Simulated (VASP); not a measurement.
Input of a VASP 6.6.1 run:

INCAR

```
ALGO = Normal ; EDIFF = 1E-8
ENCUT = 520 ; GGA = PE
ISIF = 2 ; ISMEAR = 0
LASPH = True ; LCHARG = False
LEPSILON = True ; LREAL = False
LWAVE = False ; NELM = 80
PREC = Accurate ; SIGMA = 0.01
```

File KPOINTS:

```
k-points
0
Gamma
  9 9 5
```

The input POSCAR:

```
ZnO
1.0
    3.2493080000      0.0000000000      0.0000000000
   -1.6246540000      2.8139832727      0.0000000000
    0.0000000000      0.0000000000      5.2057090000
Zn O
2 2
Direct
    0.6666666667      0.3333333333      0.0000000000
    0.3333333333      0.6666666667      0.5000000000
    0.3333333333      0.6666666667      0.8790100000
    0.6666666667      0.3333333333      0.3790100000
```

Potentials or basis: VASP PAW PBE potentials, release 64 (Zn, O).

Run with:

```sh
$ cat potpaw_PBE.64/Zn/POTCAR potpaw_PBE.64/O/POTCAR > POTCAR
$ mpirun -np 1 vasp_std > vasp.out
```

(1) What does it give for the electronic dielectric tensor (diagonal)?

(2) Estimate the Born charges (mean of the diagonal).

(3) Predict the band gap on the k mesh.

## Answers

(1) 5.90, 5.90, 5.78.

(2) Zn +2.15; O -2.15 e.

(3) 0.79 eV.

Caveat: semilocal functionals underestimate gaps, and a narrow one can read as zero.

Timing: the VASP run behind this (4 atoms in its input) took 3 min on one MPI rank of Intel Xeon 6975P-C (Granite Rapids). The host was shared with other jobs.
